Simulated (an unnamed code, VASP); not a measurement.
One calculation of Cd, two programs

```xyz
2
Lattice="2.9386 0.0000 0.0000 -1.4693 2.5449 0.0000 0.0000 0.0000 5.5417" Properties=species:S:1:pos:R:3 pbc="T T T"
Cd    0.0000    1.6966    1.3854
Cd    1.4693    0.8483    4.1563
```

Change from the starting cell: volume scaled by 0.96.

Alike in both runs: task single point; functional PBEsol; k mesh 14 × 14 × 7; occupations fermi-dirac, width 0.05 eV; no spin polarisation.

```csv
,VASP,unnamed code
version,VASP 6.6.1,unnamed code
potentials or method,"VASP PAW PBE potentials, release 64 (Cd), cutoff 520 eV","all-electron LAPW, scalar-relativistic"
```

The unnamed code gave:

```
pressure (GPa)                                                : 1.0
traceless stress, the component that is largest in VASP (GPa) : -0.93
```

**Question.** What did VASP give for the same quantities?

**Answer.** Pressure (GPa): 1.4; traceless stress, the component that is largest in VASP (GPa): -1.11.

VASP's potentials were made for PBE, not for PBEsol. The unnamed code ran all-electron here, and VASP with PAW potentials.

Time and hardware:

|  | VASP | unnamed code |
| --- | --- | --- |
| wall time | not given | 13 s |
| run on | 1 core | 1 thread |
| processor | Intel Xeon 6975P-C (Granite Rapids) | Intel Xeon 6975P-C (Granite Rapids) |
| launch command | `mpirun -np 1 vasp_std > vasp.out` | `dft run input.yaml --threads 1 --pin off --max-ram 3072MiB --backend cpu --events-out ev --progress --plain --runs-dir out` |

Each time is that of a single run on a host shared with other jobs, which can slow it. A time includes anything else that the run computed. The unnamed code was a development build.
